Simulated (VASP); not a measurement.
# Na4Hg (Pm-3m) in VASP: single point with PBE

Aim: the single point of Na4Hg with PBE.

Everything below comes from runs of VASP 6.6.1. Logs are shortened: lines on timing, memory, paths and dates and some standing lists are left out, and cuts for length are marked.

## (1) The cell of the first run

Symmetry: Pm-3m, No. 221, cubic system. The conventional cell has a = 5.076 Å, b = 5.076 Å, c = 5.076 Å, α = 90.00°, β = 90.00°, γ = 90.00°. Within 4.7 Å of Na (site symmetry m-3m) lie 12 Na at 3.59 Å and 8 Hg at 4.40 Å. Within 3.3 Å of Na (site symmetry 4/mmm) lie 2 Hg at 2.54 Å. Hg (site symmetry m-3m) has 6 Na at 2.54 Å within 3.3 Å.

The cell was generated, and may not be a known phase.

## (2) Single point, PBE

The input, INCAR:

```
PREC = Accurate
ENCUT = 500
EDIFF = 1E-6
ISMEAR = 0
SIGMA = 0.1
LREAL = False
LASPH = True
NELM = 120
ALGO = Normal
ISIF = 2
LWAVE = False
LCHARG = True
GGA = PE
LELF = True
LVHAR = True
NBANDS = 28
GGA_COMPAT = False
```

The input, KPOINTS:

```
Automatic mesh
0
Gamma
  4 4 4
```

The input, POSCAR:

```
Na4Hg
1.0
    5.0755792600      0.0000000000      0.0000000000
    0.0000000000      5.0755792600      0.0000000000
    0.0000000000      0.0000000000      5.0755792600
Na Hg
4 1
Direct
    0.0000000000      0.0000000000      0.0000000000
    0.0000000000      0.5000000000      0.5000000000
    0.5000000000      0.0000000000      0.5000000000
    0.5000000000      0.5000000000      0.0000000000
    0.5000000000      0.5000000000      0.5000000000
```

Potentials or basis: VASP PAW PBE potentials, release 64 (Na_pv, Hg).

Command:

```
> cat potpaw_PBE.64/Na_pv/POTCAR potpaw_PBE.64/Hg/POTCAR > POTCAR
> mpirun -np 1 vasp_std > vasp.out
```

OUTCAR:

```text
PREC = Accurate
   ENCUT = 500
   EDIFF = 1E-6
   ISMEAR = 0
   LREAL = False
   LASPH = True
   NELM = 120
   ISIF = 2
   GGA = PE

 ion  position               nearest neighbor table
   1  0.000  0.000  0.000-
   2  0.000  0.500  0.500-   5 2.54   5 2.54
   3  0.500  0.000  0.500-   5 2.54   5 2.54
   4  0.500  0.500  0.000-   5 2.54   5 2.54
   5  0.500  0.500  0.500-   2 2.54   3 2.54   4 2.54   4 2.54   3 2.54   2 2.54

  LATTYP: Found a simple cubic cell.
 ALAT       =     5.0755792600

  Lattice vectors:

 A1 = (   5.0755792600,   0.0000000000,   0.0000000000)
 A2 = (   0.0000000000,   5.0755792600,   0.0000000000)
 A3 = (   0.0000000000,   0.0000000000,   5.0755792600)

Analysis of symmetry for initial positions (statically):
=====================================================================
 Subroutine PRICEL returns:
 Original cell was already a primitive cell.

 Routine SETGRP: Setting up the symmetry group for a
 simple cubic supercell.

 Subroutine GETGRP returns: Found 48 space group operations
 (whereof 48 operations were pure point group operations)
 out of a pool of 48 trial point group operations.

The static configuration has the point symmetry O_h .

Analysis of symmetry for dynamics (positions and initial velocities):
=====================================================================
 Subroutine PRICEL returns:
 Original cell was already a primitive cell.

 Routine SETGRP: Setting up the symmetry group for a
 simple cubic supercell.

 Subroutine GETGRP returns: Found 48 space group operations
 (whereof 48 operations were pure point group operations)
 out of a pool of 48 trial point group operations.

The dynamic configuration has the point symmetry O_h .

 Subroutine INISYM returns: Found 48 space group operations
 (whereof 48 operations are pure point group operations),
 and found     1 'primitive' translations

----------------------------------------------------------------------------------------

                                     Primitive cell

  volume of cell :     130.7546

  direct lattice vectors                    reciprocal lattice vectors
     5.075579260  0.000000000  0.000000000     0.197021847  0.000000000  0.000000000
     0.000000000  5.075579260  0.000000000     0.000000000  0.197021847  0.000000000
     0.000000000  0.000000000  5.075579260     0.000000000  0.000000000  0.197021847

  length of vectors
     5.075579260  5.075579260  5.075579260     0.197021847  0.197021847  0.197021847

  position of ions in fractional coordinates (direct lattice)
     0.000000000  0.000000000  0.000000000
     0.000000000  0.500000000  0.500000000
     0.500000000  0.000000000  0.500000000
     0.500000000  0.500000000  0.000000000
     0.500000000  0.500000000  0.500000000

  ion indices of the primitive-cell ions
   primitive index   ion index
                 1           1
                 2           2
                 3           3
                 4           4
                 5           5

----------------------------------------------------------------------------------------

 KPOINTS: Automatic mesh

Automatic generation of k-mesh.
 Grid dimensions read from file:
 generate k-points for:    4    4    4

 Generating k-lattice:

  Cartesian coordinates                     Fractional coordinates (reciprocal lattice)
     0.049255462  0.000000000  0.000000000     0.250000000  0.000000000  0.000000000
     0.000000000  0.049255462  0.000000000     0.000000000  0.250000000  0.000000000
     0.000000000  0.000000000  0.049255462     0.000000000  0.000000000  0.250000000

  Length of vectors
     0.049255462  0.049255462  0.049255462

  Shift w.r.t. Gamma in fractional coordinates (k-lattice)
     0.000000000  0.000000000  0.000000000

 Subroutine IBZKPT returns following result:
 ===========================================

 Found     10 irreducible k-points:

 Following reciprocal coordinates:
            Coordinates               Weight
  0.000000  0.000000  0.000000      1.000000
  0.250000  0.000000  0.000000      6.000000
  0.500000  0.000000  0.000000      3.000000
  0.250000  0.250000  0.000000     12.000000
  0.500000  0.250000  0.000000     12.000000
  0.500000  0.500000  0.000000      3.000000
  0.250000  0.250000  0.250000      8.000000
  0.500000  0.250000  0.250000     12.000000
  0.500000  0.500000  0.250000      6.000000
  0.500000  0.500000  0.500000      1.000000
   k-points           NKPTS =     10   k-points in BZ     NKDIM =     10   number of bands    NBANDS=     28
   number of dos      NEDOS =    301   number of ions     NIONS =      5
   total plane-waves  NPLWV =  64000
   dimension x,y,z NGX =    40 NGY =   40 NGZ =   40
   dimension x,y,z NGXF=    80 NGYF=   80 NGZF=   80
   ions per type =               4   1
   NGX,Y,Z   is equivalent  to a cutoff of  13.10, 13.10, 13.10 a.u.
   NGXF,Y,Z  is equivalent  to a cutoff of  26.20, 26.20, 26.20 a.u.
 SYSTEM =  unknown system
   PREC   = accura    normal or accurate (medium, high low for compatibility)
   ISTART =      0    job   : 0-new  1-cont  2-samecut
   ICHARG =      2    charge: 1-file 2-atom 10-const
   ISPIN  =      1    spin polarized calculation?
   LNONCOLLINEAR =      F non collinear calculations
   LSORBIT =      F    spin-orbit coupling
   LASPH  =      T    aspherical Exc in radial PAW
   ENCUT  =  500.0 eV  36.75 Ry    6.06 a.u.   9.25  9.25  9.25*2*pi/ulx,y,z
   NELM   =    120;   NELMIN=  2; NELMDL= -5     # of ELM steps
   EDIFF  = 0.1E-05   stopping-criterion for ELM
   LREAL  =      F    real-space projection
   EDIFFG = 0.1E-04   stopping-criterion for IOM
   NSW    =      0    number of steps for IOM
   IBRION =     -1    ionic relax: 0-MD 1-quasi-New 2-CG
   NFREE  =      0    steps in history (QN), initial steepest desc. (CG)
   ISIF   =      2    stress and relaxation
   ISYM   =      2    0-nonsym 1-usesym 2-fastsym
   POTIM  = 0.5000    time-step for ionic-motion
   TEBEG  =    0.0;   TEEND  =   0.0 temperature during run
   PSTRESS=    0.0 pullay stress
   NELECT =      40.0000    total number of electrons
   NUPDOWN=      -1.0000    fix difference up-down
   EMIN   =  10.00;   EMAX   =-10.00  energy-range for DOS
   EFERMI =   0.00;   METHOD = LEGACY
   ISMEAR =     0;   SIGMA  =   0.10  broadening in eV -4-tet -1-fermi 0-gaus
   EFERMI_NEDOS =   21; number of points for ismear=-14 and -15
   IALGO  =     38    algorithm
   IMIX   =      4    mixing-type and parameters
     AMIX     =   0.40;   BMIX     =  1.00
     AMIX_MAG =   1.60;   BMIX_MAG =  1.00
  volume/ion in A,a.u.               =      26.15       176.48
  Fermi-wavevector in a.u.,A,eV,Ry     =   1.103086  2.084530 16.555540  1.216798
  Thomas-Fermi vector in A             =   2.239538
   LORBIT       =      0    0 simple, 1 ext, 2 COOP (PROOUT), +10 PAW based schemes
   GGA     = PE    functional components
   LHFCALC =     F    Hartree Fock is set to
   AEXX    =    0.0000 exact exchange contribution
   IVDW    =     0    specifies the selected vdW correction
   LEPSILON=     F    determine dielectric tensor
   LRPA    =     F    only Hartree local field effects (RPA)
 non-spin polarized calculation
 Gauss-broadening in eV      SIGMA  =   0.10
  energy-cutoff  :      500.00
  volume of cell :      130.75
 maximum number of plane-waves:      3362
 NGX is ok and might be reduce to    40

 number of electron      39.9999958 magnetization

 Free energy of the ion-electron system (eV)
  ---------------------------------------------------
  ext. energy  EPLUGINS =         0.00000000
  ---------------------------------------------------
  free energy    TOTEN  =        -3.93404507 eV

  energy without entropy =       -3.92614151  energy(sigma->0) =       -3.93009329

 E-fermi :   1.3690     XC(G=0):  -7.9078

 val. band max:        1.2835990503   @ k =   0.2500   0.2500   0.2500
 cond. band min:       1.5712980019   @ k =   0.5000   0.5000   0.2500
 fundamental gap:      0.2876989516
 Fermi energy:         1.3689835879

 k-point     1 :       0.0000    0.0000    0.0000
  band No.  band energies     occupation
      1     -23.3679      2.00000
      2     -23.3679      2.00000
      3     -23.3679      2.00000
      4     -22.9560      2.00000
      5     -22.9560      2.00000
      6     -22.9560      2.00000
[... 20 lines left out ...]
     27       7.7953      0.00000
     28       8.5107      0.00000

 k-point     2 :       0.2500    0.0000    0.0000
  band No.  band energies     occupation
      1     -23.3678      2.00000
      2     -23.3677      2.00000
      3     -23.3677      2.00000
      4     -22.9658      2.00000
      5     -22.9549      2.00000
      6     -22.9549      2.00000
[... 20 lines left out ...]
     27       7.0251      0.00000
     28       8.0638      0.00000

 k-point     3 :       0.5000    0.0000    0.0000
  band No.  band energies     occupation
      1     -23.3678      2.00000
      2     -23.3675      2.00000
      3     -23.3675      2.00000
      4     -22.9759      2.00000
      5     -22.9538      2.00000
      6     -22.9538      2.00000
[... 20 lines left out ...]
     27       7.2097      0.00000
     28       9.3052      0.00000

 k-point     4 :       0.2500    0.2500    0.0000
  band No.  band energies     occupation
      1     -23.3680      2.00000
      2     -23.3677      2.00000
      3     -23.3675      2.00000
      4     -22.9754      2.00000
      5     -22.9552      2.00000
      6     -22.9538      2.00000
[... 20 lines left out ...]
     27       6.9988      0.00000
     28       7.8104      0.00000

 k-point     5 :       0.5000    0.2500    0.0000
  band No.  band energies     occupation
      1     -23.3680      2.00000
      2     -23.3678      2.00000
      3     -23.3673      2.00000
      4     -22.9856      2.00000
      5     -22.9549      2.00000
      6     -22.9527      2.00000
[... 20 lines left out ...]
     27       7.6093      0.00000
     28       7.6676      0.00000

 k-point     6 :       0.5000    0.5000    0.0000
  band No.  band energies     occupation
      1     -23.3682      2.00000
      2     -23.3682      2.00000
      3     -23.3672      2.00000
      4     -22.9961      2.00000
      5     -22.9555      2.00000
      6     -22.9515      2.00000
[... 20 lines left out ...]
     27       6.4137      0.00000
     28       6.4137      0.00000

 k-point     7 :       0.2500    0.2500    0.2500
  band No.  band energies     occupation
      1     -23.3680      2.00000
      2     -23.3680      2.00000
      3     -23.3675      2.00000
      4     -22.9849      2.00000
      5     -22.9546      2.00000
      6     -22.9546      2.00000
[... 20 lines left out ...]
     27       7.6293      0.00000
     28       7.6293      0.00000

 k-point     8 :       0.5000    0.2500    0.2500
  band No.  band energies     occupation
      1     -23.3682      2.00000
      2     -23.3681      2.00000
      3     -23.3677      2.00000
      4     -22.9953      2.00000
      5     -22.9548      2.00000
      6     -22.9540      2.00000
[... 20 lines left out ...]
     27       8.2281      0.00000
     28       8.5054      0.00000

 k-point     9 :       0.5000    0.5000    0.2500
  band No.  band energies     occupation
      1     -23.3684      2.00000
      2     -23.3684      2.00000
      3     -23.3679      2.00000
      4     -23.0057      2.00000
      5     -22.9555      2.00000
      6     -22.9539      2.00000
[... 20 lines left out ...]
     27       8.9037      0.00000
     28       8.9037      0.00000

 k-point    10 :       0.5000    0.5000    0.5000
  band No.  band energies     occupation
      1     -23.3686      2.00000
      2     -23.3686      2.00000
      3     -23.3686      2.00000
      4     -23.0161      2.00000
      5     -22.9555      2.00000
      6     -22.9555      2.00000
[... 20 lines left out ...]
     27      10.2889      0.00000
     28      10.2889      0.00000

------------------------ aborting loop because EDIFF is reached ----------------------------------------

  FORCE on cell =-STRESS in cart. coord.  units (eV):
  Direction    XX          YY          ZZ          XY          YZ          ZX
  --------------------------------------------------------------------------------------
  -------------------------------------------------------------------------------------
  Total        8.5150171      8.5150171      8.5150171      0.0000000      0.0000000     -0.0000000
  in kB      104.3372208    104.3372208    104.3372208      0.0000000      0.0000000     -0.0000000
  external PRESSURE =     104.3372208 kB  Pullay stress =       0.0000000 kB

 VOLUME and BASIS-vectors are now :
 -----------------------------------------------------------------------------
  energy-cutoff  :      500.00
  volume of cell :      130.75
      direct lattice vectors                 reciprocal lattice vectors
     5.075579260  0.000000000  0.000000000     0.197021847  0.000000000  0.000000000
     0.000000000  5.075579260  0.000000000     0.000000000  0.197021847  0.000000000
     0.000000000  0.000000000  5.075579260     0.000000000  0.000000000  0.197021847

 POSITION                                       TOTAL-FORCE (eV/Angst)
 -----------------------------------------------------------------------------------
      0.00000      0.00000      0.00000         0.000000      0.000000      0.000000
      0.00000      2.53779      2.53779         0.000000      0.000000      0.000000
      2.53779      0.00000      2.53779         0.000000      0.000000      0.000000
      2.53779      2.53779      0.00000         0.000000      0.000000      0.000000
      2.53779      2.53779      2.53779         0.000000      0.000000      0.000000
 -----------------------------------------------------------------------------------
    total drift:                               -0.000000      0.000000     -0.000000

  FREE ENERGIE OF THE ION-ELECTRON SYSTEM (eV)
  ---------------------------------------------------
  free  energy   TOTEN  =        -3.9340450670 eV

  energy  without entropy=       -3.9261415134  energy(sigma->0) =       -3.93009329
```

It took 32 s on 1 thread of Intel Xeon 8481C, shared host; peak memory 0.25 GiB.

What came out:

- Free energy: -3.9340 eV
- Pressure: 10.4 GPa
- Band gap on the k mesh: zero (bands 20 and 21 overlap by 1.67 eV)

Caveat: the cell stands under pressure; spin-orbit coupling is left out, which moves the levels of the heavy elements.

The gap in the log of VASP goes by the Fermi energy; the results here count the filled bands.